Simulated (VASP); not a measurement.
# MgIn15P15 (a cell with a defect) in VASP: further runs

Runs on MgIn15P15 (a cell with a defect). Level: PBE. Tasks: single point.

Program: VASP 6.6.1. These are calculated values, not measurements. Logs are shortened: lines on timing, memory, paths and dates and some standing lists are left out, and cuts for length are marked.

## (1) The cell of the first run

The cell holds a defect, 31 atoms: a = 10.233 Å, b = 10.233 Å, c = 10.233 Å, α = 109.47°, β = 109.47°, γ = 109.47°.

## (2) Single point, PBE, collinear spin

INCAR

```
SYSTEM = MgIn15P15
  PREC = Accurate
  ENCUT = 520
  EDIFF = 1E-6
  ISMEAR = -1
  SIGMA = 0.01
  LREAL = Auto
  LASPH = .TRUE.
  NELM = 200
  ALGO = Normal
  ISIF = 2
  LWAVE = .FALSE.
  LCHARG = .TRUE.
  ISPIN = 2
  MAGMOM = 0 0.03 0.03 0 0 0 0 0 0 0 0 0.03 0 0 0 0.01 0.01 0.01 0.01 0 0 0.01 0.01 0.02 0.01 0 0.01 0.01 0.02 0.02 0.01
  LORBIT = 11
  NUPDOWN = 1.0
  GGA = PE
  LELF = .TRUE.
  LVHAR = .TRUE.
  NELECT = 271.0
  NBANDS = 161
  GGA_COMPAT = .FALSE.
```

KPOINTS

```
Automatic mesh
0
Gamma
  1 1 1
  0.25 0.25 0.25
```

POSCAR

```
MgIn15P15
1.0
   -5.9082634705      5.9082634705     -5.9082634705
    5.9082634705      5.9082634705      5.9082634705
    5.9082634705     -5.9082634705     -5.9082634705
In Mg P
15 1 15
Direct
    0.0048516899      0.0021379232      0.0024903696
   -0.0011372500      0.2498905060      0.7658027922
   -0.0007806856      0.5162047220      0.5009911980
    0.0045040597      0.7516162021      0.2529104945
    0.2524460390     -0.0005332816      0.7483320494
    0.2525774868      0.4975479094      0.2502744860
    0.2490844746      0.7504418038      0.0014450526
    0.4946405149     -0.0031028307      0.5007430609
    0.4949972840      0.2498481574      0.2477788785
    0.5024828420      0.4999223855     -0.0015170221
    0.5030141541      0.7482143997      0.7513783166
    0.7329894711     -0.0165607893      0.2347378219
    0.7487536522      0.2499352945      0.0004968263
    0.7476377898      0.5025711072      0.7536841599
    0.7486110807      0.7494021565      0.5009292284
    0.2707791495      0.2499059454      0.5005523841
    0.0009913806     -0.0024282695      0.7478518267
    0.0011444939      0.4971229175      0.2484677951
    0.0001878597      0.7501693795      0.0010418653
    0.2474640146      0.0012750827      0.5006049657
    0.2477675921      0.2498052877      0.2519998650
    0.2531849876      0.5021962333      0.0002055649
    0.2535820937      0.7497327415      0.7534280976
    0.4994751835      0.0026401001      0.2536152179
    0.4999633118      0.2497531261      0.0002779320
    0.4961249470      0.4984507257      0.7491327031
    0.4998938706      0.7494629463      0.5008087164
    0.7539832636      0.0027170865      0.0013573805
    0.7464843041      0.2497245334      0.7480736420
    0.7465898264      0.4970761731      0.5008064464
    0.7534258306      0.7496890564      0.2533897595
```

Potentials or basis: VASP PAW PBE potentials, release 64 (In_d, Mg, P).

On the command line:

```bash
$ cat potpaw_PBE.64/In_d/POTCAR potpaw_PBE.64/Mg/POTCAR potpaw_PBE.64/P/POTCAR > POTCAR
$ mpirun -np 1 vasp_std > vasp.out
```

OUTCAR:

```text
SYSTEM = MgIn15P15
   PREC = Accurate
   ENCUT = 520
   EDIFF = 1E-6
   ISMEAR = -1
   LREAL = Auto
   LASPH = .TRUE.
   NELM = 200
   ISIF = 2
   ISPIN = 2
   LORBIT = 11
   NUPDOWN = 1.0
   GGA = PE
   NELECT = 271.0

 ion  position               nearest neighbor table
   1  0.005  0.002  0.002-  21 2.53  19 2.56  28 2.57  17 2.58
   2  0.999  0.250  0.766-  29 2.53  22 2.53  17 2.53
   3  0.999  0.516  0.501-  30 2.53  23 2.53  18 2.53
   4  0.005  0.752  0.253-  20 2.53  19 2.56  31 2.56  18 2.58
   5  0.252  0.999  0.748-  20 2.52  25 2.56  17 2.57  23 2.58
   6  0.253  0.498  0.250-  21 2.53  27 2.56  18 2.57  22 2.58
   7  0.249  0.750  0.001-  19 2.54  22 2.55  23 2.55  24 2.57
   8  0.495  0.997  0.501-  20 2.54  27 2.55  24 2.57  29 2.57
   9  0.495  0.250  0.248-  21 2.54  25 2.55  30 2.57  24 2.57
  10  0.502  0.500  0.998-  26 2.53  25 2.56  22 2.56  31 2.58
  11  0.503  0.748  0.751-  26 2.53  27 2.56  23 2.56  28 2.58
  12  0.733  0.983  0.235-  24 2.53  31 2.53  28 2.53
  13  0.749  0.250  0.000-  25 2.54  18 2.55  28 2.55  29 2.57
  14  0.748  0.503  0.754-  26 2.54  19 2.55  29 2.56  30 2.57
  15  0.749  0.749  0.501-  27 2.55  17 2.55  31 2.55  30 2.57
  16  0.271  0.250  0.501-  26 2.47  21 2.47  20 2.48
  17  0.001  0.998  0.748-   2 2.53  15 2.55   5 2.57   1 2.58
  18  0.001  0.497  0.248-   3 2.53  13 2.55   6 2.57   4 2.58
  19  0.000  0.750  0.001-   7 2.54  14 2.55   1 2.56   4 2.56
  20  0.247  0.001  0.501-  16 2.48   5 2.52   4 2.53   8 2.54
  21  0.248  0.250  0.252-  16 2.47   1 2.53   6 2.53   9 2.54
  22  0.253  0.502  0.000-   2 2.53   7 2.55  10 2.56   6 2.58
  23  0.254  0.750  0.753-   3 2.53   7 2.55  11 2.56   5 2.58
  24  0.499  0.003  0.254-  12 2.53   9 2.57   8 2.57   7 2.57
  25  0.500  0.250  0.000-  13 2.54   9 2.55   5 2.56  10 2.56
  26  0.496  0.498  0.749-  16 2.47  11 2.53  10 2.53  14 2.54
  27  0.500  0.749  0.501-  15 2.55   8 2.55   6 2.56  11 2.56
  28  0.754  0.003  0.001-  12 2.53  13 2.55   1 2.57  11 2.58
  29  0.746  0.250  0.748-   2 2.53  14 2.56   8 2.57  13 2.57
  30  0.747  0.497  0.501-   3 2.53   9 2.57  14 2.57  15 2.57
  31  0.753  0.750  0.253-  12 2.53  15 2.55   4 2.56  10 2.58

  LATTYP: Found a body centered cubic cell.
 ALAT       =    11.8165269410

  Lattice vectors:

 A1 = (  -5.9082634705,   5.9082634705,  -5.9082634705)
 A2 = (   5.9082634705,   5.9082634705,   5.9082634705)
 A3 = (   5.9082634705,  -5.9082634705,  -5.9082634705)

Analysis of symmetry for initial positions (statically):
=====================================================================
 Subroutine PRICEL returns:
 Original cell was already a primitive cell.

 Routine SETGRP: Setting up the symmetry group for a
 body centered cubic supercell.

 Subroutine GETGRP returns: Found  1 space group operations
 (whereof  1 operations were pure point group operations)
 out of a pool of 48 trial point group operations.

The static configuration has the point symmetry C_1 .

Analysis of symmetry for dynamics (positions and initial velocities):
=====================================================================
 Subroutine PRICEL returns:
 Original cell was already a primitive cell.

 Routine SETGRP: Setting up the symmetry group for a
 body centered cubic supercell.

 Subroutine GETGRP returns: Found  1 space group operations
 (whereof  1 operations were pure point group operations)
 out of a pool of 48 trial point group operations.

The dynamic configuration has the point symmetry C_1 .

Analysis of structural, dynamic, and magnetic symmetry:
=====================================================================
 Subroutine PRICEL returns:
 Original cell was already a primitive cell.

 Routine SETGRP: Setting up the symmetry group for a
 body centered cubic supercell.

 Subroutine GETGRP returns: Found  1 space group operations
 (whereof  1 operations were pure point group operations)
 out of a pool of 48 trial point group operations.

The overall configuration has the point symmetry C_1 .

 Subroutine INISYM returns: Found  1 space group operations
 (whereof  1 operations are pure point group operations),
 and found     1 'primitive' translations

----------------------------------------------------------------------------------------

                                     Primitive cell

  volume of cell :     824.9727

  direct lattice vectors                    reciprocal lattice vectors
    -5.908263470  5.908263470 -5.908263470     0.000000000  0.084627235 -0.084627235
[... 110 lines left out ...]
 SYSTEM =  MgIn15P15
   PREC   = accura    normal or accurate (medium, high low for compatibility)
   ISTART =      0    job   : 0-new  1-cont  2-samecut
   ICHARG =      2    charge: 1-file 2-atom 10-const
   ISPIN  =      2    spin polarized calculation?
   LNONCOLLINEAR =      F non collinear calculations
   LSORBIT =      F    spin-orbit coupling
   LASPH  =      T    aspherical Exc in radial PAW
   ENCUT  =  520.0 eV  38.22 Ry    6.18 a.u.  19.03 19.03 19.03*2*pi/ulx,y,z
   NELM   =    200;   NELMIN=  2; NELMDL= -5     # of ELM steps
   EDIFF  = 0.1E-05   stopping-criterion for ELM
   LREAL  =      T    real-space projection
   EDIFFG = 0.1E-04   stopping-criterion for IOM
   NSW    =      0    number of steps for IOM
   IBRION =     -1    ionic relax: 0-MD 1-quasi-New 2-CG
   NFREE  =      0    steps in history (QN), initial steepest desc. (CG)
   ISIF   =      2    stress and relaxation
   ISYM   =      2    0-nonsym 1-usesym 2-fastsym
   POTIM  = 0.5000    time-step for ionic-motion
   TEBEG  =    0.0;   TEEND  =   0.0 temperature during run
   PSTRESS=    0.0 pullay stress
   NELECT =     271.0000    total number of electrons
   NUPDOWN=       1.0000    fix difference up-down
   EMIN   =  10.00;   EMAX   =-10.00  energy-range for DOS
   EFERMI =   0.00;   METHOD = LEGACY
   ISMEAR =    -1;   SIGMA  =   0.01  broadening in eV -4-tet -1-fermi 0-gaus
   EFERMI_NEDOS =   21; number of points for ismear=-14 and -15
   IALGO  =     38    algorithm
   IMIX   =      4    mixing-type and parameters
     AMIX     =   0.40;   BMIX     =  1.00
     AMIX_MAG =   1.60;   BMIX_MAG =  1.00
  volume/ion in A,a.u.               =      26.61       179.59
  Fermi-wavevector in a.u.,A,eV,Ry     =   1.129583  2.134602 17.360454  1.275957
  Thomas-Fermi vector in A             =   2.266277
   LORBIT       =     11    0 simple, 1 ext, 2 COOP (PROOUT), +10 PAW based schemes
   GGA     = PE    functional components
   LHFCALC =     F    Hartree Fock is set to
   AEXX    =    0.0000 exact exchange contribution
   IVDW    =     0    specifies the selected vdW correction
   LEPSILON=     F    determine dielectric tensor
   LRPA    =     F    only Hartree local field effects (RPA)
 spin polarized calculation
  energy-cutoff  :      520.00
  volume of cell :      824.97
 maximum number of plane-waves:     22108
 NGX is ok and might be reduce to    80
   NGX = 39   NGY = 39   NGZ = 39

 number of electron     271.0000011 magnetization       1.0000037

 Free energy of the ion-electron system (eV)
  ---------------------------------------------------
  ext. energy  EPLUGINS =         0.00000000
  ---------------------------------------------------
  free energy    TOTEN  =      -130.01787439 eV

  energy without entropy =     -130.01787439  energy(sigma->0) =     -130.01787439

 E-fermi :   4.3691     XC(G=0):  -8.9307

 val. band max:        4.4174477921   @ k =   0.2500   0.2500   0.2500
 cond. band min:       4.8274240927   @ k =   0.2500   0.2500   0.2500
 fundamental gap:      0.4099763006
 Fermi energy:         4.7165879053

 spin component 1

 k-point     1 :       0.2500    0.2500    0.2500
  band No.  band energies     occupation
      1      -9.9042      1.00000
      2      -9.9036      1.00000
      3      -9.9030      1.00000
      4      -9.9019      1.00000
      5      -9.8987      1.00000
      6      -9.8967      1.00000
[... 139 lines left out ...]
    146       7.1051      0.00000
    147       7.1356      0.00000
 Fermi energy:         4.3691269955

 spin component 2

 k-point     1 :       0.2500    0.2500    0.2500
  band No.  band energies     occupation
      1      -9.8875      1.00000
      2      -9.8875      1.00000
      3      -9.8821      1.00000
      4      -9.8819      1.00000
      5      -9.8774      1.00000
      6      -9.8773      1.00000
[... 139 lines left out ...]
    146       7.1167      0.00000
    147       7.1479      0.00000
 [bands above 147 left out]

------------------------ aborting loop because EDIFF is reached ----------------------------------------

  FORCE on cell =-STRESS in cart. coord.  units (eV):
  Direction    XX          YY          ZZ          XY          YZ          ZX
  --------------------------------------------------------------------------------------
  -------------------------------------------------------------------------------------
  Total       -0.3393826     -0.3327957     -0.3315770      0.0461898     -0.0019017     -0.0128299
  in kB       -0.6591142     -0.6463216     -0.6439549      0.0897051     -0.0036932     -0.0249169
  external PRESSURE =      -0.6497969 kB  Pullay stress =       0.0000000 kB

 VOLUME and BASIS-vectors are now :
 -----------------------------------------------------------------------------
  energy-cutoff  :      520.00
  volume of cell :      824.97
      direct lattice vectors                 reciprocal lattice vectors
    -5.908263470  5.908263470 -5.908263470     0.000000000  0.084627235 -0.084627235
     5.908263470  5.908263470  5.908263470     0.084627235  0.084627235  0.000000000
     5.908263470 -5.908263470 -5.908263470     0.084627235  0.000000000 -0.084627235

 POSITION                                       TOTAL-FORCE (eV/Angst)
 -----------------------------------------------------------------------------------
     -0.00132      0.02658     -0.03075         0.005386     -0.005816      0.006418
      0.09944      2.85340     -8.94969         0.004620     -0.005189     -0.011304
      0.10621      5.99354     -5.81377         0.003040     -0.000537      0.000867
      5.90840      2.97310      2.91987         0.006810      0.003216      0.002836
      8.83494      2.97529     -0.00775         0.002773     -0.001006      0.007144
      2.92604      2.95325     -0.03134         0.008133     -0.011950      0.004767
[... 23 lines left out ...]
      1.48470      4.38901     -4.43309         0.001604      0.000243     -0.006258
      1.47502      7.38371     -1.51917         0.002815      0.003892     -0.002230
 -----------------------------------------------------------------------------------
    total drift:                               -0.022935      0.042293      0.028361

  FREE ENERGIE OF THE ION-ELECTRON SYSTEM (eV)
  ---------------------------------------------------
  free  energy   TOTEN  =      -130.0178743882 eV

  energy  without entropy=     -130.0178743882  energy(sigma->0) =     -130.01787439

 total charge

# of ion       s       p       d       tot
------------------------------------------
    1        0.818   0.737   9.898  11.453
    2        0.868   0.645   9.879  11.392
    3        0.868   0.646   9.880  11.394
    4        0.818   0.737   9.898  11.453
    5        0.818   0.738   9.898  11.453
    6        0.818   0.737   9.898  11.453
[... 23 lines left out ...]
   30        1.028   1.482   0.000   2.510
   31        1.028   1.481   0.000   2.510
--------------------------------------------------
tot         28.001  33.266 148.438 209.705

 magnetization (x)

# of ion       s       p       d       tot
------------------------------------------
    1        0.002   0.004   0.000   0.006
    2        0.011   0.045   0.001   0.057
    3        0.010   0.044   0.001   0.055
    4        0.002   0.004   0.000   0.006
    5        0.002   0.004   0.000   0.006
    6        0.002   0.004   0.000   0.006
[... 23 lines left out ...]
   30        0.002   0.011   0.000   0.013
   31        0.001   0.006   0.000   0.007
--------------------------------------------------
tot          0.071   0.249   0.006   0.326
```

Run time: 19 min. Hardware: 1 thread of Intel Xeon 8259CL, shared host; peak memory 1.4 GiB.

Results:

* Free energy: -130.0179 eV
* Largest force: 0.028 eV/Å
* Net moment: 1.00 μB per cell
* Site moments: In +0.01, +0.06, +0.00 (each value once); Mg +0.01; P +0.01, +0.00 (each value once) μB
* Valence electrons inside the program's atomic spheres: In 11.45, 11.39, 11.46 (each value once); Mg 0.36; P 2.51, 2.54 (each value once)

Forces in eV/Å, atoms in the order of the input:
```
In   0.005 -0.006  0.006
In   0.005 -0.005 -0.011
In   0.003 -0.001  0.001
In   0.007  0.003  0.003
In   0.003 -0.001  0.007
In   0.008 -0.012  0.005
In  -0.003  0.015 -0.002
In   0.001  0.009  0.005
In   0.004 -0.005 -0.001
In  -0.005  0.007  0.009
In   0.001 -0.007  0.008
In   0.005 -0.001 -0.005
In  -0.011  0.005  0.004
In  -0.008  0.000  0.008
In  -0.013 -0.003  0.002
Mg  -0.017  0.013 -0.019
P    0.000  0.004  0.000
P   -0.001 -0.002 -0.003
P    0.001 -0.001 -0.004
P    0.005 -0.003  0.009
P    0.007 -0.007  0.001
P   -0.006  0.000 -0.001
P    0.000 -0.006 -0.003
P    0.001 -0.001 -0.002
P    0.001  0.000  0.000
P    0.005 -0.009  0.001
P    0.002  0.002 -0.003
P    0.003  0.004 -0.002
P   -0.006  0.003 -0.002
P    0.002  0.000 -0.006
P    0.003  0.004 -0.002
```

Caveat: the k points lie up to 0.75 Å⁻¹ apart; the cell carries a net charge on a neutralising background, which shifts energy and pressure; the cell is charged against a uniform background, so pressure and absolute levels hang on convention; spin-orbit coupling is left out, which moves the levels of the heavy elements; the total moment is fixed, so each spin has its own Fermi level and the state may be an excited one.

## (3) Single point, PBE, collinear spin

INCAR

```
ALGO     = Normal         # electronic algorithm
EDIFF    = 1E-6           # SCF threshold, eV
ENCUT    = 520            # plane-wave cutoff, eV
GGA      = PE             # functional
GGA_COMPAT= F            
ISIF     = 2              # what is computed and relaxed
ISMEAR   = 0              # smearing method
ISPIN    = 2              # spin polarisation
LASPH    = T              # aspherical terms in the spheres
LCHARG   = F              # write CHGCAR
LORBIT   = 11             # projections on sites
LREAL    = Auto         
LWAVE    = F              # write WAVECAR
MAGMOM   = 0.01 0.03 0.03 0.01 0.01 0.01 0.01 0.01 0.01 0.01 0.01 0.03 0.01 0.01 0.01 0.02 0.03 0.02 0.03 0.07 0.08 0.04 0.03 0.07 0.1 0.07 0.05 0.02 0.06 0.07 0.03 # initial moments
NBANDS   = 161            # bands
NELECT   = 270.0        
NELM     = 200            # most SCF steps
NUPDOWN  = 2.0            # fixed moment
PREC     = Accurate       # precision mode
SIGMA    = 0.01           # smearing width, eV
```

KPOINTS is that of step 2.

POSCAR

```
MgIn15P15
1.0
   -5.9082634700      5.9082634700     -5.9082634700
    5.9082634700      5.9082634700      5.9082634700
    5.9082634700     -5.9082634700     -5.9082634700
In Mg P
15 1 15
Direct
    0.0032875053     -0.0002937688      0.0002347803
   -0.0013624753      0.2493296943      0.7646019034
   -0.0006718917      0.5129539796      0.4992392887
    0.0029301566      0.7492287016      0.2511829218
    0.2501962919     -0.0025228016      0.7479415609
    0.2523901121      0.4992833313      0.2509221037
    0.2482176773      0.7495577828      0.0003193647
    0.4946360921     -0.0025769919      0.5010730853
    0.4956113684      0.2497113435      0.2500000093
    0.5021521960      0.5016864896      0.0004187244
    0.5035326982      0.7501262615      0.7534830331
    0.7362217963     -0.0142587166      0.2362642746
    0.7490762173      0.2492737340      0.0001803730
    0.7469389163      0.5026132665      0.7538630685
    0.7483864971      0.7490793798      0.5001048328
    0.2655716570      0.2490224199      0.4997380456
   -0.0000702890     -0.0029289869      0.7461884529
    0.0002720341      0.4959122574      0.2470831533
   -0.0003331061      0.7495094443     -0.0000060201
    0.2462183672     -0.0004415267      0.4981412002
    0.2469448903      0.2488248265      0.2486306926
    0.2521147991      0.5012164424     -0.0010906226
    0.2524816159      0.7479602011      0.7515707371
    0.4998429044      0.0009922721      0.2515300711
    0.4989794455      0.2490322234     -0.0029223737
    0.4944881637      0.4973228299      0.7468754652
    0.4997300127      0.7485364937      0.5004757996
    0.7546066245      0.0029526572      0.0011470077
    0.7462392634      0.2493402966      0.7461448339
    0.7475949905      0.4967211363      0.4997547135
    0.7538681500      0.7501135456      0.2527494991
```

Potentials or basis: VASP PAW PBE potentials, release 64 (In_d, Mg, P).

On the command line:

```bash
$ cat potpaw_PBE.64/In_d/POTCAR potpaw_PBE.64/Mg/POTCAR potpaw_PBE.64/P/POTCAR > POTCAR
$ mpirun -np 1 vasp_std > vasp.out
```

Run time: 11 min. Hardware: 1 thread of Intel Xeon 8259CL, shared host; peak memory 1.4 GiB.

It converged, with:

| Item | Value |
| --- | --- |
| Free energy | -134.1147 eV |
| Largest force | 0.022 eV/Å |
| Net moment | 2.00 μB per cell |
| Site moments | In +0.01, +0.05, +0.06, +0.02 (each value once); Mg +0.01; P +0.02, +0.01, +0.05, +0.06, +0.03, +0.07, +0.04 (each value once) μB |
| Valence electrons inside the program's atomic spheres | In 11.44, 11.38, 11.43 (each value once); Mg 0.34; P 2.50, 2.52, 2.49 (each value once) |

Forces in eV/Å, atoms in the order of the input:
```
In   0.006 -0.001 -0.002
In   0.002 -0.022 -0.004
In   0.007  0.003 -0.003
In   0.005 -0.001 -0.013
In   0.001 -0.005  0.001
In  -0.009 -0.009 -0.002
In  -0.011  0.003 -0.006
In  -0.003  0.006  0.006
In  -0.001 -0.006  0.000
In   0.001  0.006  0.010
In  -0.006 -0.007  0.002
In   0.003  0.001 -0.002
In   0.002  0.017  0.001
In  -0.014 -0.005  0.016
In  -0.003  0.001 -0.004
Mg  -0.007  0.005 -0.003
P    0.000  0.006  0.002
P   -0.001 -0.004 -0.004
P    0.000  0.002 -0.002
P   -0.002 -0.003  0.003
P    0.004  0.003  0.006
P    0.005  0.001  0.005
P    0.002  0.001 -0.004
P    0.005 -0.001  0.001
P    0.000  0.000 -0.003
P    0.006  0.004 -0.005
P    0.006  0.000 -0.002
P   -0.002  0.002  0.002
P    0.001  0.003  0.001
P    0.002  0.000 -0.001
P    0.001  0.000  0.003
```

Caveat: the k points lie up to 0.75 Å⁻¹ apart; the cell carries a net charge on a neutralising background, which shifts energy and pressure; the cell is charged against a uniform background, so pressure and absolute levels hang on convention; spin-orbit coupling is left out, which moves the levels of the heavy elements; the total moment is fixed, so each spin has its own Fermi level and the state may be an excited one.
